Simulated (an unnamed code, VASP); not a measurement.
One calculation of SrB3Pd2, two programs

```
CELL_PARAMETERS angstrom
0.00047 0.00048 3.06482
-2.92506 -4.23587 -0.00095
8.74267 -4.21224 0.00094
ATOMIC_POSITIONS crystal
Sr 0.99938 0.75018 0.24982
Sr 0.99998 0.25032 0.74972
B 0.00038 0.16167 0.05310
B 0.00053 0.66183 0.55288
B 0.00021 0.33823 0.44699
B 0.00016 0.83801 0.94726
B 0.50039 0.50052 0.49914
B 0.50025 0.00026 0.00009
Pd 0.49953 0.49929 0.00008
Pd 0.49978 0.99884 0.50001
Pd 0.49925 0.25035 0.25047
Pd 0.50016 0.75049 0.75045
```

Change from the starting cell: cell x2, atoms moved at random (sigma 0.05 Å) and cell strained at random (1.5 %), then relaxed without symmetry.

Alike in both runs: functional PBE; k mesh 8 × 4 × 2; occupations gaussian, width 0.2 eV; no spin polarisation.

The unnamed code relaxed the structure, and its values are those at the end. VASP's run is a single point on that final structure, the one shown.

|  | VASP | unnamed code |
| --- | --- | --- |
| version | VASP 6.6.1 | unnamed code |
| potentials or method | VASP PAW PBE potentials, release 64 (Sr_sv, B, Pd) | scalar-relativistic, plane waves, PAW |
| plane-wave cutoff (eV) | 520 | 420 |
| valence electrons in the cell | 78 | 110 |

|  | VASP | unnamed code | unnamed code less VASP |
| --- | --- | --- | --- |
| gap on the k mesh at the Fermi level (eV) | none | none | - |
| pressure (GPa) | 0.3 | 0.0 | -0.30 |
| rms of the force components (eV/Å) | 0.007 | 0.007 | -0.0006 |

A gap of «none» marks a metal or a gap that the smearing closes. With one functional, cell and mesh, what is left measures potentials, basis and numerics. VASP's potentials hold 78 valence electrons a cell and the unnamed code's 110, so a difference there can come from the potentials and not from the codes.

Cost of the runs:

- unnamed code: 227 s of wall time on 1 thread of an Arm Neoverse V2, started by `dft run input.yaml --threads 1 --pin off --max-ram 2560MiB --backend cpu --events-out ev --progress --plain --runs-dir out`.

Each run was timed once on a host shared with other jobs, which can slow it. The unnamed code's time covers its whole relaxation, of 6 steps. The unnamed code was a development build. These times show the scale of the cost.
